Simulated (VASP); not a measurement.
Wanted: the native input for a VASP 6.6.1 run.

| Item | Value |
| --- | --- |
| Task | single point |
| Functional | PBEsol |
| Potentials or basis | VASP PAW PBE potentials, release 64 (K_sv, Ta_pv, O) |
| Cutoff | 600 eV |
| k mesh | 4 × 4 × 4 |
| Occupations | methfessel-paxton, width 0.5 eV |
| Spin | no spin polarisation |
| Dipole correction | no |
| Further INCAR settings | ALGO = Normal; EDIFF = 1e-06; NBANDS = 27 |

The structure of KTaO3 lies in POSCAR:

```
KTaO3
1.0
    3.9901309586      0.0000000000      0.0000000000
    0.0000000000      3.9901309586      0.0000000000
    0.0000000000      0.0000000000      3.9901309586
K Ta O
1 1 3
Direct
    0.5000000000      0.5000000000      0.5000000000
    0.0000000000      0.0000000000      0.0000000000
    0.5000000000      0.0000000000      0.0000000000
    0.0000000000      0.5000000000      0.0000000000
    0.0000000000      0.0000000000      0.5000000000
```

These files were run (other wordings do the same):

INCAR

```
PREC = Accurate ; ENCUT = 600
EDIFF = 1E-6 ; ISMEAR = 1
SIGMA = 0.5 ; LREAL = False
LASPH = True ; NELM = 120
ALGO = Normal ; ISIF = 2
LWAVE = False ; LCHARG = False
GGA = PS ; NBANDS = 27
GGA_COMPAT = False
```

KPOINTS

```
Automatic mesh
0
Gamma
  4 4 4
```

Potentials or basis: VASP PAW PBE potentials, release 64 (K_sv, Ta_pv, O).

Launch:

```sh
$ cat potpaw_PBE.64/K_sv/POTCAR potpaw_PBE.64/Ta_pv/POTCAR potpaw_PBE.64/O/POTCAR > POTCAR
$ mpirun -np 1 vasp_std > vasp.out
```

Results of the run:

The pressure is -0.2 GPa and the band gap on the k mesh is 2.07 eV (least direct gap 2.69 eV).

Caveat: the PAW data sets were made with another functional, which shifts forces and pressure a little; spin-orbit coupling is left out, which moves the levels of the heavy elements.

Wall time 32 s on 1 thread of Intel Xeon 8259CL (shared host), peak memory 0.18 GiB.
